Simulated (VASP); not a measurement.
# LuTa2 (Fd-3m) in VASP: further runs, part 2 of 2

VASP 6.6.1. The steps go on from the part before.

**3. Single point, PBE**

This run uses another cell than the first one, of 21.76 Å³/atom.

Contents of INCAR:

```
PREC     = Accurate       # precision mode
ENCUT    = 520            # plane-wave cutoff, eV
EDIFF    = 1E-6           # SCF threshold, eV
ISMEAR   = 0              # smearing method
SIGMA    = 0.1            # smearing width, eV
LREAL    = F              # projectors in reciprocal space
LASPH    = T              # aspherical terms in the spheres
NELM     = 60             # most SCF steps
ALGO     = Fast           # electronic algorithm
ISIF     = 2              # what is computed and relaxed
LWAVE    = F              # write WAVECAR
LCHARG   = F              # write CHGCAR
GGA      = PE             # functional
NBANDS   = 56             # bands
```

Contents of KPOINTS:

```
Automatic mesh
0
Gamma
  8 8 8
```

Contents of POSCAR:

```
LuTa2
1.0
    0.0000000000      4.0262949052      4.0262949052
    4.0262949052      0.0000000000      4.0262949052
    4.0262949052      4.0262949052      0.0000000000
Lu Ta
2 4
Direct
    0.5000000000      0.5000000000      0.5000000000
    0.7500000000      0.7500000000      0.7500000000
    0.1250000000      0.1250000000      0.1250000000
    0.6250000000      0.1250000000      0.1250000000
    0.1250000000      0.6250000000      0.1250000000
    0.1250000000      0.1250000000      0.6250000000
```

Potentials or basis: VASP PAW PBE potentials, release 64 (Lu, Ta_pv).

Started as:

```sh
> cat potpaw_PBE.64/Lu/POTCAR potpaw_PBE.64/Ta_pv/POTCAR > POTCAR
> mpirun -np 1 vasp_std > vasp.out
```

OUTCAR:

```text
PREC = Accurate
   ENCUT = 520
   EDIFF = 1E-6
   ISMEAR = 0
   LREAL = F
   LASPH = T
   NELM = 60
   ISIF = 2
   GGA = PE

 ion  position               nearest neighbor table
   1  0.500  0.500  0.500-   3 3.34   6 3.34   3 3.34   6 3.34   4 3.34   5 3.34   4 3.34   5 3.34
                             5 3.34   3 3.34   4 3.34   6 3.34   2 3.49   2 3.49   2 3.49   2 3.49
   2  0.750  0.750  0.750-   4 3.34   5 3.34   4 3.34   5 3.34   3 3.34   6 3.34   3 3.34   6 3.34
                             3 3.34   6 3.34   5 3.34   4 3.34   1 3.49   1 3.49   1 3.49   1 3.49
   3  0.125  0.125  0.125-   4 2.85   5 2.85   6 2.85   6 2.85   5 2.85   4 2.85   1 3.34   2 3.34
                             1 3.34   2 3.34   1 3.34   2 3.34
   4  0.625  0.125  0.125-   3 2.85   6 2.85   5 2.85   3 2.85   5 2.85   6 2.85   2 3.34   2 3.34
                             1 3.34   1 3.34   2 3.34   1 3.34
   5  0.125  0.625  0.125-   3 2.85   6 2.85   3 2.85   4 2.85   6 2.85   4 2.85   2 3.34   2 3.34
                             1 3.34   1 3.34   1 3.34   2 3.34
   6  0.125  0.125  0.625-   3 2.85   3 2.85   4 2.85   5 2.85   5 2.85   4 2.85   1 3.34   2 3.34
                             1 3.34   2 3.34   1 3.34   2 3.34

  LATTYP: Found a face centered cubic cell.
 ALAT       =     8.0525898104

  Lattice vectors:

 A1 = (   0.0000000000,   4.0262949052,   4.0262949052)
 A2 = (   4.0262949052,   0.0000000000,   4.0262949052)
 A3 = (   4.0262949052,   4.0262949052,   0.0000000000)

Analysis of symmetry for initial positions (statically):
=====================================================================
 Subroutine PRICEL returns:
 Original cell was already a primitive cell.

 Routine SETGRP: Setting up the symmetry group for a
 face centered cubic supercell.

 Subroutine GETGRP returns: Found 48 space group operations
 (whereof 24 operations were pure point group operations)
 out of a pool of 48 trial point group operations.

The static configuration has the point symmetry T_d .
 The point group associated with its full space group is O_h .

Analysis of symmetry for dynamics (positions and initial velocities):
=====================================================================
 Subroutine PRICEL returns:
 Original cell was already a primitive cell.

 Routine SETGRP: Setting up the symmetry group for a
[... 144 lines left out ...]
   LEPSILON=     F    determine dielectric tensor
   LRPA    =     F    only Hartree local field effects (RPA)
 non-spin polarized calculation
 RMM-DIIS sequential band-by-band and
 Gauss-broadening in eV      SIGMA  =   0.10
  energy-cutoff  :      520.00
  volume of cell :      130.54
 maximum number of plane-waves:      3539
   NGX = 21   NGY = 21   NGZ = 21

 number of electron      94.0000007 magnetization

 Free energy of the ion-electron system (eV)
  ---------------------------------------------------
  ext. energy  EPLUGINS =         0.00000000
  ---------------------------------------------------
  free energy    TOTEN  =       -54.92306967 eV

  energy without entropy =      -54.84330087  energy(sigma->0) =      -54.88318527

 E-fermi :   3.8332     XC(G=0): -11.7699

 val. band max:        3.8255318566   @ k =  -0.2500   0.1250   0.0000
 cond. band min:       3.8343049486   @ k =  -0.2500   0.5000   0.2500
 fundamental gap:      0.0087730919
 Fermi energy:         3.8332021314

 k-point     1 :       0.0000    0.0000    0.0000
  band No.  band energies     occupation
      1     -51.7054      2.00000
      2     -51.6880      2.00000
      3     -30.5608      2.00000
      4     -30.0723      2.00000
      5     -30.0723      2.00000
      6     -30.0723      2.00000
[... 1405 lines left out ...]
     55       6.9858      0.00000
     56       7.5879      0.00000

 [... further k-points ...]

------------------------ aborting loop because EDIFF is reached ----------------------------------------

  FORCE on cell =-STRESS in cart. coord.  units (eV):
  Direction    XX          YY          ZZ          XY          YZ          ZX
  --------------------------------------------------------------------------------------
  -------------------------------------------------------------------------------------
  Total       -0.0468618     -0.0468618     -0.0468618      0.0000000     -0.0000000     -0.0000000
  in kB       -0.5751521     -0.5751521     -0.5751521      0.0000000     -0.0000000     -0.0000000
  external PRESSURE =      -0.5751521 kB  Pullay stress =       0.0000000 kB

 VOLUME and BASIS-vectors are now :
 -----------------------------------------------------------------------------
  energy-cutoff  :      520.00
  volume of cell :      130.54
      direct lattice vectors                 reciprocal lattice vectors
     0.000000000  4.026294905  4.026294905    -0.124183651  0.124183651  0.124183651
     4.026294905  0.000000000  4.026294905     0.124183651 -0.124183651  0.124183651
     4.026294905  4.026294905  0.000000000     0.124183651  0.124183651 -0.124183651

 POSITION                                       TOTAL-FORCE (eV/Angst)
 -----------------------------------------------------------------------------------
      4.02629      4.02629      4.02629         0.000000     -0.000000      0.000000
      6.03944      6.03944      6.03944        -0.000000      0.000000     -0.000000
      1.00657      1.00657      1.00657        -0.000000      0.000000     -0.000000
      1.00657      3.01972      3.01972        -0.000000      0.000000     -0.000000
      3.01972      1.00657      3.01972        -0.000000      0.000000     -0.000000
      3.01972      3.01972      1.00657         0.000000      0.000000     -0.000000
 -----------------------------------------------------------------------------------
    total drift:                               -0.000000     -0.000000      0.000000

  FREE ENERGIE OF THE ION-ELECTRON SYSTEM (eV)
  ---------------------------------------------------
  free  energy   TOTEN  =       -54.9230696675 eV

  energy  without entropy=      -54.8433008721  energy(sigma->0) =      -54.88318527
```

Run time: 19 min. Hardware: 1 thread of Intel Xeon Platinum 8488C (Sapphire Rapids), shared host; peak memory 0.37 GiB.

Results:

| Item | Value |
| --- | --- |
| Free energy | -54.9231 eV |
| Pressure | -0.1 GPa |
| Band gap on the k mesh | zero (bands 47 and 48 overlap by 0.90 eV) |

Levels at points of the mesh, in eV from the Fermi level:
```csv
k point,band 43,band 44,band 45,band 46,band 47,band 48,band 49,band 50,band 51,band 52
"(0.00, 0.00, 0.00)",-0.92,-0.92,0.40,0.40,0.69,0.69,0.69,2.41,2.46,2.46
"(0.50, 0.00, 0.00)",-0.31,-0.27,-0.27,-0.22,-0.22,-0.21,-0.05,-0.05,2.42,2.43
"(0.50, 0.50, 0.00)",-1.22,-1.22,-0.17,-0.17,-0.12,-0.12,-0.06,-0.06,0.80,0.80
```

Caveat: spin-orbit coupling is left out, which moves the levels of the heavy elements.

**4. Relaxation of cell and atoms, PBE**

Contents of INCAR:

```
SYSTEM = LuTa2
PREC = Accurate
ENCUT = 600
EDIFF = 1E-6
ISMEAR = 0
SIGMA = 0.1
LREAL = .FALSE.
LASPH = .TRUE.
NELM = 60
ALGO = Normal
ISIF = 3
LWAVE = .FALSE.
LCHARG = .FALSE.
GGA = PE
IBRION = 2
NSW = 90
EDIFFG = -0.04
```

Contents of KPOINTS:

```
Automatic mesh
0
G
  4 4 4
  0 0 0
```

Contents of POSCAR:

```
LuTa2
1.0
    0.0000000000      3.8774993500      3.8774993500
    3.8774993500      0.0000000000      3.8774993500
    3.8774993500      3.8774993500      0.0000000000
Lu Ta
2 4
Direct
    0.0000000000      0.0000000000      0.0000000000
    0.2500000000      0.2500000000      0.2500000000
    0.6250000000      0.6250000000      0.6250000000
    0.1250000000      0.6250000000      0.6250000000
    0.6250000000      0.1250000000      0.6250000000
    0.6250000000      0.6250000000      0.1250000000
```

Started as:

```sh
> cat potpaw_PBE.64/Lu/POTCAR potpaw_PBE.64/Ta_pv/POTCAR > POTCAR
> mpirun -np 1 vasp_std > vasp.out
```

Wall time 14 min (1 thread of Intel Xeon Platinum 8488C (Sapphire Rapids), shared host); peak memory 0.38 GiB.

It converged, with:

```
Free energy                           : -54.8889 eV
Relaxed volume                        : 21.86 Å³/atom
Relaxed cell                          : a = 5.703 Å, b = 5.703 Å, c = 5.703 Å, α = 60.00°, β = 60.00°, γ = 60.00°
Space group after relaxing (to 0.1 Å) : Fd-3m (No. 227)
Energy gained by relaxing             : 117.0 meV/atom
Ionic steps                           : 4
Pressure after relaxing               : -0.1 GPa
Band gap on the k mesh                : zero (bands 47 and 48 overlap by 0.88 eV)
```

The path:
```tsv
step	energy change (eV)	largest force (eV/Å)	pressure (GPa)	volume (Å³)
1	0.0000	0.0000	16.89	116.60
2	0.5162	0.0000	-14.29	154.70
3	-0.7013	0.0000	-0.39	131.58
4	-0.7019	0.0000	-0.09	131.18
```

Final structure:
```
CELL_PARAMETERS angstrom
0.00000 4.03285 4.03285
4.03285 0.00000 4.03285
4.03285 4.03285 0.00000
ATOMIC_POSITIONS crystal
Lu 0.00000 0.00000 0.00000
Lu 0.25000 0.25000 0.25000
Ta 0.62500 0.62500 0.62500
Ta 0.12500 0.62500 0.62500
Ta 0.62500 0.12500 0.62500
Ta 0.62500 0.62500 0.12500
```

Levels at points of the mesh, in eV from the Fermi level:
```tsv
k point	band 42	band 43	band 44	band 45	band 46	band 47	band 48	band 49	band 50	band 51
(0.00, 0.00, 0.00)	-1.76	-0.90	-0.90	0.41	0.41	0.69	0.69	0.69	2.40	2.47
(0.50, 0.00, 0.00)	-0.87	-0.30	-0.26	-0.26	-0.22	-0.22	-0.19	-0.04	-0.04	2.43
(0.50, 0.50, 0.00)	-1.25	-1.20	-1.20	-0.15	-0.15	-0.10	-0.10	-0.04	-0.04	0.81
```

Caveat: spin-orbit coupling is left out, which moves the levels of the heavy elements.

**5. The runs side by side**

```tsv
task	cell	k mesh	cutoff (eV)	gap on the mesh (eV)	pressure (GPa)
single point	a = 5.484 Å, angles 60.0°, 6 atoms	4 × 4 × 4	520	none	16.3
single point	a = 5.694 Å, angles 60.0°, 6 atoms	8 × 8 × 8	520	none	-0.1
relaxation of cell and atoms	relaxed from a = 5.484 Å, angles 60.0°, 6 atoms	4 × 4 × 4	600	none	-0.1
```

Alike in all rows: level PBE; potentials or basis VASP PAW PBE potentials, release 64 (Lu, Ta_pv); no spin polarisation; smearing gaussian 0.1 eV.

Caveats: spin-orbit coupling is left out, which moves the levels of the heavy elements; the cell stands under pressure (at least some runs).

Absolute energies hang on the potentials; compare differences alone.

The gap in the log of VASP goes by the Fermi energy; the results here count the filled bands.